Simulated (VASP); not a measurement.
Wanted: the native input for a VASP 6.6.1 run.

* Task: single point
* Functional: PBE
* Potentials or basis: VASP PAW PBE potentials, release 64 (Si, O)
* Cutoff: 520 eV
* k mesh: 5 × 5 × 5
* Occupations: fermi-dirac, width 0.05 eV
* Spin: no spin polarisation
* Dipole correction: no
* Further INCAR settings: ALGO = Normal; EDIFF = 1e-07; NBANDS = 12

The structure of SiO lies in POSCAR:

```
SiO
1.0
    2.8069700000      0.0000000000      0.0000000000
    0.0000000000      2.8069700000      0.0000000000
    0.0000000000      0.0000000000      2.8069700000
Si O
1 1
Direct
    0.0000000000      0.0000000000      0.0000000000
    0.5000000000      0.5000000000      0.5000000000
```

The input as run:

INCAR

```
SYSTEM = SiO
  PREC = Accurate
  ENCUT = 520
  EDIFF = 1E-7
  ISMEAR = -1
  SIGMA = 0.05
  LREAL = .False.
  LASPH = .True.
  NELM = 60
  ALGO = Normal
  ISIF = 2
  LWAVE = .False.
  LCHARG = .False.
  GGA = PE
  NBANDS = 12
```

KPOINTS

```
regular mesh
0
Gamma
  5 5 5
  0 0 0
```

Potentials or basis: VASP PAW PBE potentials, release 64 (Si, O).

The run is started by

```sh
$ cat potpaw_PBE.64/Si/POTCAR potpaw_PBE.64/O/POTCAR > POTCAR
$ mpirun -np 1 vasp_std > vasp.out
```

It gave:

```json
{
  "Pressure": "2.2 GPa",
  "Band gap on the k mesh": "0.28 eV (least direct gap 1.72 eV)"
}
```

Caveat: the k points lie up to 0.45 Å⁻¹ apart; an odd mesh through Γ misses points on the zone boundary, where band edges can lie.

It took 2.3 s on 1 thread of Intel Xeon 8481C, on a shared host, peak memory 0.13 GiB.
